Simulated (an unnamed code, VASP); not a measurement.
**P in VASP and in the unnamed code**

Contents of INCAR:

```
SYSTEM = P
PREC = Accurate
ENCUT = 520
EDIFF = 1E-7
ISMEAR = -1
SIGMA = 0.02
LREAL = .FALSE.
LASPH = .TRUE.
NELM = 60
ALGO = Normal
ISIF = 2
LWAVE = .FALSE.
LCHARG = .TRUE.
GGA = PE
LELF = .TRUE.
LVHAR = .TRUE.
NBANDS = 18
```

File KPOINTS:

```
Automatic mesh
0
G
  8 2 6
  0 0 0
```

File POSCAR:

```
P
1.0
    3.2884130382      0.0000000000      0.0000000000
    0.0000000000     34.8700019446      0.0000000000
    0.0000000000      0.0000000000      4.5873402963
P
4
Direct
    0.0000000000      0.9700352331      0.5897387230
    0.0000000000      0.0299647669      0.4102612770
    0.5000000000      0.0299647669      0.0897387230
    0.5000000000      0.9700352331      0.9102612770
```

Input for the unnamed code:

```yaml
crystal:
  lattice:
    - [3.2884130382, 0.0, 0.0]
    - [0.0, 34.8700019446, 0.0]
    - [0.0, 0.0, 4.5873402963]
  atoms:
    - { symbol: P, position: [0.0, 0.9700352331, 0.589738723] }
    - { symbol: P, position: [0.0, 0.0299647669, 0.410261277] }
    - { symbol: P, position: [0.5, 0.0299647669, 0.089738723] }
    - { symbol: P, position: [0.5, 0.9700352331, 0.910261277] }
kpoints:
  mp_grid: { grid: [8, 2, 6] }
  band_path:
    path:
      - [0.0, 0.0, 0.0]
      - [0.5, 0.0, 0.0]
      - [0.5, 0.5, 0.0]
      - [0.0, 0.5, 0.0]
      - [0.0, 0.0, 0.5]
      - [0.5, 0.0, 0.5]
      - [0.5, 0.5, 0.5]
      - [0.0, 0.5, 0.5]
      - [-0.052083, 0.0, 0.0]
    npoints: 1
hamiltonian:
  xc: pbe
scf:
  occupations: { method: fermi_dirac, width: 0.02 }
  n_extra_bands: 5
output:
  forces: true
  stress: true
  eigenvalues: true
```

Alike in both runs: task single point; functional PBE; k mesh 8 × 2 × 6; occupations fermi-dirac, width 0.02 eV; no spin polarisation.

|  | VASP | unnamed code |
| --- | --- | --- |
| version | VASP 6.6.1 | unnamed code |
| potentials or method | VASP PAW PBE potentials, release 64 (P) | plane waves, PAW |
| plane-wave cutoff (eV) | 520 | 420 |
| valence electrons in the cell | 20 | 20 |

The unnamed code gave:

| Item | Value |
| --- | --- |
| gap on the k mesh at the Fermi level (eV) | 0.87 |
| rms of the force components (eV/Å) | 0.144 |

What did VASP give for the same quantities?

gap on the k mesh at the Fermi level (eV): 0.89; rms of the force components (eV/Å): 0.115.

Atom by atom the forces differ by 0.029 eV/Å (rms over components).

Run times:

- unnamed code: 22 s of wall time on 4 threads of an Intel Xeon at 2.5 GHz (Skylake/Cascade Lake), started by `dft run input.yaml --threads 4 --pin off --max-ram 4608MiB --backend cpu --events-out ev --progress --plain --runs-dir out`.

Each time is that of a single run on a host shared with other jobs, which can slow it. A run may also have computed things that aren't shown. The unnamed code was a development build.
